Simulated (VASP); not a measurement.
**MgSe: single point with PBEsol**

MgSe:

```
CELL_PARAMETERS angstrom
4.26368 0.00000 0.00000
-2.13184 3.69246 0.00000
0.00000 0.00000 6.81672
ATOMIC_POSITIONS crystal
Mg 0.66667 0.33333 0.49831
Mg 0.33333 0.66667 0.99831
Se 0.66667 0.33333 0.87669
Se 0.33333 0.66667 0.37669
```

This cell differs from its parent crystal: equal xx and yy strain of +1 %.

```
Program                : VASP 6.6.1
Task                   : single point
Functional             : PBEsol
Potentials or basis    : VASP PAW PBE potentials, release 64 (Mg, Se)
Cutoff                 : 600 eV
k mesh                 : 7 × 7 × 4
Occupations            : fermi-dirac, width 0.01 eV
Spin                   : no spin polarisation
Dipole correction      : no
Further INCAR settings : ALGO = Normal; EDIFF = 1e-06; NBANDS = 16
```

| Property | Result |
| --- | --- |
| Pressure | -1.1 GPa |
| Largest force | 0.074 eV/Å |
| Band gap on the k mesh | 2.42 eV, direct |

Forces in eV/Å, atoms in the order of the input:
```
Mg   0.000  0.000 -0.074
Mg   0.000  0.000 -0.074
Se   0.000  0.000  0.074
Se   0.000  0.000  0.074
```

Stress tensor (GPa, compression positive):
```
-1.38  0.00  0.00
 0.00 -1.38  0.00
 0.00  0.00 -0.67
```

Levels at points of the mesh, in eV from the valence-band top:
```
           k point  band 4  band 5  band 6  band 7  band 8  band 9  band 10  band 11  band 12  band 13
(0.00, 0.00, 0.00)   -0.54   -0.54   -0.08   -0.08    0.00    2.42     3.71     6.64     6.64     7.32
(0.00, 0.00, 0.50)   -2.01   -0.32   -0.32   -0.32   -0.32    3.96     3.96     6.81     6.81     6.83
```

Wall time 52 s on 1 thread of Intel Xeon 6975P-C, on a shared host, peak memory 0.26 GiB.

Caveat: the cell differs from its parent crystal (equal xx and yy strain of +1 %); the PAW data sets were made with another functional, which shifts forces and pressure a little.
